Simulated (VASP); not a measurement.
# InGeS (an interface model) in VASP: single point with revPBE+D3(BJ)

Aim: the single point of InGeS (an interface model) with revPBE+D3(BJ).

All numbers are computed with VASP 6.6.1; they aren't measurements. Logs are shortened: lines on timing, memory, paths and dates and some standing lists are left out, and cuts for length are marked.

### 1 The cell of the first run

The cell holds layers of an interface, 6 atoms: a = 3.946 Å, b = 3.946 Å, c = 24.080 Å, α = 90.00°, β = 90.00°, γ = 120.00°.

### 2 Single point, revPBE+D3(BJ)

Contents of INCAR:

```
  PREC = Accurate
  ENCUT = 410
  EDIFF = 1E-6
  ISMEAR = 0
  SIGMA = 0.04
  LREAL = False
  LASPH = True
  NELM = 120
  ALGO = Normal
  ISIF = 2
  LWAVE = False
  LCHARG = False
  LDIPOL = True
  IDIPOL = 3
  DIPOL = 0.5 0.5 0.504
  GGA = RE
  IVDW = 12
  NBANDS = 42
  GGA_COMPAT = False
  NELMDL = -8
```

Contents of KPOINTS:

```
regular mesh
0
Gamma
  12 12 1
```

Contents of POSCAR:

```
InGeS
1.0
    3.9458380019      0.0000000000      0.0000000000
   -1.9729190010      3.4171959488      0.0000000000
    0.0000000000      0.0000000000     24.0800000000
S In Ge
2 2 2
Direct
    0.6666666667      0.3333333333      0.3196352218
    0.6666666667      0.3333333333      0.5324890445
    0.3333333333      0.6666666667      0.3677971528
    0.3333333333      0.6666666667      0.4840728115
    0.0000000000      0.0000000000      0.6459169869
    0.3333333333      0.6666666667      0.6766668556
```

Potentials or basis: VASP PAW PBE potentials, release 64 (S, In_d, Ge_d).

Launch:

```sh
cat potpaw_PBE.64/S/POTCAR potpaw_PBE.64/In_d/POTCAR potpaw_PBE.64/Ge_d/POTCAR > POTCAR
mpirun -np 1 vasp_std > vasp.out
```

OUTCAR:

```text
PREC = Accurate
   ENCUT = 410
   EDIFF = 1E-6
   ISMEAR = 0
   LREAL = False
   LASPH = True
   NELM = 120
   ISIF = 2
   GGA = RE
   IVDW = 12
   NELMDL = -8
 IVDW          = 12

 ion  position               nearest neighbor table
   1  0.667  0.333  0.320-   3 2.56   3 2.56   3 2.56
   2  0.667  0.333  0.532-   4 2.56   4 2.56   4 2.56
   3  0.333  0.667  0.368-   1 2.56   1 2.56   1 2.56   4 2.80
   4  0.333  0.667  0.484-   2 2.56   2 2.56   2 2.56   3 2.80
   5  0.000  0.000  0.646-   6 2.40   6 2.40   6 2.40
   6  0.333  0.667  0.677-   5 2.40   5 2.40   5 2.40

  LATTYP: Found a hexagonal cell.
 ALAT       =     3.9458380019
 C/A-ratio  =     6.1026326951

  Lattice vectors:

 A1 = (   3.9458380019,   0.0000000000,   0.0000000000)
 A2 = (  -1.9729190010,   3.4171959488,   0.0000000000)
 A3 = (   0.0000000000,   0.0000000000,  24.0800000000)

Analysis of symmetry for initial positions (statically):
=====================================================================
 Subroutine PRICEL returns:
 Original cell was already a primitive cell.

 Routine SETGRP: Setting up the symmetry group for a
 hexagonal supercell.

 Subroutine GETGRP returns: Found  6 space group operations
 (whereof  6 operations were pure point group operations)
 out of a pool of 24 trial point group operations.

The static configuration has the point symmetry C_3v.

Analysis of symmetry for dynamics (positions and initial velocities):
=====================================================================
 Subroutine PRICEL returns:
 Original cell was already a primitive cell.

 Routine SETGRP: Setting up the symmetry group for a
 hexagonal supercell.

 Subroutine GETGRP returns: Found  6 space group operations
 (whereof  6 operations were pure point group operations)
 out of a pool of 24 trial point group operations.

The dynamic configuration has the point symmetry C_3v.

 Subroutine INISYM returns: Found  6 space group operations
 (whereof  6 operations are pure point group operations),
 and found     1 'primitive' translations

----------------------------------------------------------------------------------------

                                     Primitive cell

  volume of cell :     324.6875

  direct lattice vectors                    reciprocal lattice vectors
     3.945838002  0.000000000  0.000000000     0.253431590  0.146318797  0.000000000
    -1.972919001  3.417195949  0.000000000     0.000000000  0.292637594  0.000000000
     0.000000000  0.000000000 24.080000000     0.000000000  0.000000000  0.041528239

  length of vectors
     3.945838002  3.945838002 24.080000000     0.292637594  0.292637594  0.041528239

  position of ions in fractional coordinates (direct lattice)
[... 97 lines left out ...]
   EFERMI_NEDOS =   21; number of points for ismear=-14 and -15
   IALGO  =     38    algorithm
   IMIX   =      4    mixing-type and parameters
     AMIX     =   0.40;   BMIX     =  1.00
     AMIX_MAG =   1.60;   BMIX_MAG =  1.00
  volume/ion in A,a.u.               =      54.11       365.18
  Fermi-wavevector in a.u.,A,eV,Ry     =   0.962574  1.819002 12.606469  0.926549
  Thomas-Fermi vector in A             =   2.092045
   LORBIT       =      0    0 simple, 1 ext, 2 COOP (PROOUT), +10 PAW based schemes
   GGA     = RE    functional components
   LHFCALC =     F    Hartree Fock is set to
   AEXX    =    0.0000 exact exchange contribution
   IVDW    =    12    specifies the selected vdW correction
   LEPSILON=     F    determine dielectric tensor
   LRPA    =     F    only Hartree local field effects (RPA)
 non-spin polarized calculation
 Gauss-broadening in eV      SIGMA  =   0.04
  energy-cutoff  :      410.00
  volume of cell :      324.69
 maximum number of plane-waves:      6223
 NGX is ok and might be reduce to    28
   NGX = 13   NGY = 13   NGZ = 79

 dipolmoment           0.000000      0.000000      0.001675 electrons x Angstroem

 number of electron      66.0000001 magnetization

 dipolmoment           0.000000      0.000000     -0.013645 electrons x Angstroem

 Free energy of the ion-electron system (eV)
  ---------------------------------------------------
  ext. energy  EPLUGINS =         0.00000000
  ---------------------------------------------------
  free energy    TOTEN  =       -21.85022876 eV

  energy without entropy =      -21.85017700  energy(sigma->0) =      -21.85020288

 E-fermi :  -0.0240     XC(G=0):  -4.8300

 val. band max:       -0.0889575223   @ k =   0.3333   0.3333   0.0000
 cond. band min:       0.0394299489   @ k =   0.3333   0.3333   0.0000
 fundamental gap:      0.1283874713
 Fermi energy:        -0.0240352739

 k-point     1 :       0.0000    0.0000    0.0000
  band No.  band energies     occupation
      1     -24.3306      2.00000
      2     -24.3306      2.00000
      3     -24.2668      2.00000
      4     -24.2668      2.00000
      5     -24.2521      2.00000
      6     -24.2055      2.00000
[... 844 lines left out ...]
     41       5.8581      0.00000
     42       6.6784      0.00000

------------------------ aborting loop because EDIFF is reached ----------------------------------------

 vacuum level on the upper side and lower side of the slab       (xc-potential included)        -0.260        -0.130

 Edisp (eV)   -2.81041

 E8    (eV) :    -2.0076

  FORCE on cell =-STRESS in cart. coord.  units (eV):
  Direction    XX          YY          ZZ          XY          YZ          ZX
  --------------------------------------------------------------------------------------
  -------------------------------------------------------------------------------------
  Total      -0.46927    -0.46927    -0.16465     0.00000     0.00000    -0.00000
  in kB      -2.31564    -2.31564    -0.81246     0.00000     0.00000    -0.00000
  external pressure =       -1.81 kB  Pullay stress =        0.00 kB

 VOLUME and BASIS-vectors are now :
 -----------------------------------------------------------------------------
  energy-cutoff  :      410.00
  volume of cell :      324.69
      direct lattice vectors                 reciprocal lattice vectors
     3.945838002  0.000000000  0.000000000     0.253431590  0.146318797  0.000000000
    -1.972919001  3.417195949  0.000000000     0.000000000  0.292637594  0.000000000
     0.000000000  0.000000000 24.080000000     0.000000000  0.000000000  0.041528239

 POSITION                                       TOTAL-FORCE (eV/Angst)
 -----------------------------------------------------------------------------------
      1.97292      1.13907      7.69682        -0.000000     -0.000000     -0.005674
      1.97292      1.13907     12.82234        -0.000000     -0.000000      0.001270
     -0.00000      2.27813      8.85656        -0.000000     -0.000000      0.008126
     -0.00000      2.27813     11.65647        -0.000000     -0.000000     -0.005191
      0.00000      0.00000     15.55368        -0.000000     -0.000000      0.011611
     -0.00000      2.27813     16.29414         0.000000      0.000000     -0.010142
 -----------------------------------------------------------------------------------
    total drift:                               -0.000001      0.000001      0.004060

  FREE ENERGIE OF THE ION-ELECTRON SYSTEM (eV)
  ---------------------------------------------------
  free  energy   TOTEN  =       -24.6606419935 eV

  energy  without entropy=      -24.6605902284  energy(sigma->0) =      -24.66061611

 vacuum level on the upper side and lower side of the slab         4.420         4.550
```

OSZICAR:

```text
N       E                     dE             d eps       ncg     rms          rms(c)
DAV:   1     0.613218700853E+03    0.61322E+03   -0.27948E+04  1964   0.185E+03
DAV:   2     0.795320962260E+02   -0.53369E+03   -0.51420E+03  1748   0.530E+02
DAV:   3    -0.162922435693E+02   -0.95824E+02   -0.94800E+02  2128   0.196E+02
[... 22 lines left out ...]
DAV:  26    -0.218502146976E+02   -0.78175E-05   -0.46467E-07  1282   0.179E-02    0.156E-03
DAV:  27    -0.218502198924E+02   -0.51948E-05   -0.23902E-07  1172   0.118E-02    0.988E-04
DAV:  28    -0.218502254445E+02   -0.55521E-05   -0.29243E-07  1178   0.315E-03    0.111E-03
DAV:  29    -0.218502278087E+02   -0.23642E-05   -0.95316E-08  1118   0.953E-03    0.889E-04
DAV:  30    -0.218502287627E+02   -0.95395E-06   -0.27160E-08  1112   0.186E-03
   1 F= -.24660642E+02 E0= -.24660616E+02  d E =-.517651E-04
```

stdout:

```text
POSCAR found type information on POSCAR S InGe
 POSCAR found :  3 types and       6 ions
 scaLAPACK will be used
 -----------------------------------------------------------------------------
|                                                                             |
|                                                                             |
|     You enforced a specific xc type in the INCAR file but a different       |
|     I HOPE YOU KNOW WHAT YOU ARE DOING!                                     |
|                                                                             |
 -----------------------------------------------------------------------------

 LDA part: xc-table for (Slater+PW92), standard interpolation
 POSCAR, INCAR and KPOINTS ok, starting setup
 FFT: planning ... GRIDC
 FFT: planning ... GRID_SOFT
 FFT: planning ... GRID
 WAVECAR not read
 entering main loop
```

Wall time 10 min (1 thread of Intel Xeon 8259CL, shared host); peak memory 0.46 GiB.

What came out:

* Free energy: -24.6606 eV
* Largest force: 0.012 eV/Å
* Band gap on the k mesh: 0.13 eV
* Dispersion energy per atom: -0.468 eV

Forces in eV/Å, atoms in the order of the input:
```
S    0.000  0.000 -0.006
S    0.000  0.000  0.001
In   0.000  0.000  0.008
In   0.000  0.000 -0.005
Ge   0.000  0.000  0.012
Ge   0.000  0.000 -0.010
```

Caveat: the PAW data sets were made with another functional, which shifts forces and pressure a little; spin-orbit coupling is left out, which moves the levels of the heavy elements.
